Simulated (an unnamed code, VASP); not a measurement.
One calculation of Fe3Co, two programs

```
CELL_PARAMETERS angstrom
4.02358 0.00000 0.00000
0.00000 4.02358 0.00000
0.00000 0.00000 2.82771
ATOMIC_POSITIONS crystal
Fe 0.50000 0.50000 0.00000
Fe 0.50000 0.00000 0.50000
Fe 0.00000 0.50000 0.50000
Co 0.00000 0.00000 0.00000
```

Alike in both runs: task single point; functional r2SCAN; k mesh 5 × 5 × 7; occupations gaussian, width 0.01 eV; collinear spin.

|  | VASP | unnamed code |
| --- | --- | --- |
| version | VASP 6.6.1 | unnamed code |
| potentials or method | VASP PAW PBE potentials, release 64 (Fe, Co) | scalar-relativistic, plane waves, PAW |
| plane-wave cutoff (eV) | 520 | 500 |
| valence electrons in the cell | 33 | 65 |

VASP gave:

* gap on the k mesh at the Fermi level (eV): none
* pressure (GPa): 0.1
* traceless stress, the component that is largest in VASP (GPa): -0.39
* net moment per atom (μB): 2.44
* size of the moment on the site where the two differ most (μB): 1.82

Task: Which values does the unnamed code return?

Result: gap on the k mesh at the Fermi level (eV): none; pressure (GPa): 0.5; traceless stress, the component that is largest in VASP (GPa): -0.70; net moment per atom (μB): 2.45; size of the moment on the site where the two differ most (μB): 1.93.

VASP's potentials were made for PBE, not for r2SCAN. Site moments also hang on the region over which each program counts them. A gap of «none» marks a metal or a gap that the smearing closes. The functional is the same, so the differences come from potentials, cutoffs and numerics. VASP's potentials hold 33 valence electrons a cell and the unnamed code's 65, so a difference there can come from the potentials and not from the codes. The unnamed code's warnings: stability check not made.

Cost of the runs:

|  | VASP | unnamed code |
| --- | --- | --- |
| wall time | not given | 19 s |
| run on | 1 core | 1 thread |
| processor | Intel Xeon 8259CL | Intel Xeon 6975P-C (Granite Rapids) |
| launch command | `mpirun -np 1 vasp_std > vasp.out` | `dft run input.yaml --threads 1 --pin off --max-ram 2560MiB --backend cpu --events-out ev --progress --plain --runs-dir out` |

Each time is that of a single run on a shared host, so it is rough. A run may also have computed things that aren't shown. The unnamed code was a development build.
